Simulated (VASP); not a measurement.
Runs of VASP 6.6.1 on Rh. The structure is that of space group P6_3/mmc (No. 194), or close to it. The cells are those of the table. This isn't the form of Rh at room conditions, which is fcc.

| cell | gap on the mesh (eV) | pressure (GPa) |
| --- | --- | --- |
| a = 2.595, b = 2.595, c = 4.697 Å, angles 90.0, 90.0, 120.0°, 2 atoms | none | 6.6 |
| a = 2.487, b = 2.487, c = 4.001 Å, angles 90.0, 90.0, 120.0°, 2 atoms | none | 135.1 |
| a = 2.812, b = 2.812, c = 4.001 Å, angles 90.0, 90.0, 120.0°, 2 atoms | none | 8.2 |
| a = 2.487, b = 2.487, c = 4.175 Å, angles 90.0, 90.0, 120.0°, 2 atoms | none | (a) |
| a = 2.487, b = 2.487, c = 4.349 Å, angles 90.0, 90.0, 120.0°, 2 atoms | none | (b) |

Alike in all rows: task single point; level r2SCAN; potentials or basis VASP PAW PBE potentials, release 64 (Rh_pv); no spin polarisation; k mesh 24 × 24 × 14; cutoff (eV) 520; smearing gaussian 0.15 eV.

Problem. Fill in the values left out.

Solution. (a) 101.7; (b) 76.4.

Caveats: the PAW data sets were made with another functional, which shifts forces and pressure a little; the stress differs along the axes, from -16 to 18 GPa (at least some runs); the stress differs along the axes, from 133 to 139 GPa (at least some runs); the stress differs along the axes, from -2 to 29 GPa (at least some runs); the stress differs along the axes, from 87 to 109 GPa (at least some runs); the stress differs along the axes, from 48 to 91 GPa (at least some runs).

A k mesh can miss the band edges, and the runs leave out spin-orbit coupling on Rh.

A gap of «none» marks levels without a gap at the run's occupations.

Cost: 5 timed runs behind this (r2SCAN single point; inputs of 2 atoms) took 3.9 to 5.4 min of wall time each (median 4.4 min), on one MPI rank of Intel Xeon 6975P-C (Granite Rapids). Launch command: `mpirun -np 1 vasp_std > vasp.out`. The hosts were shared, so the times are rough.
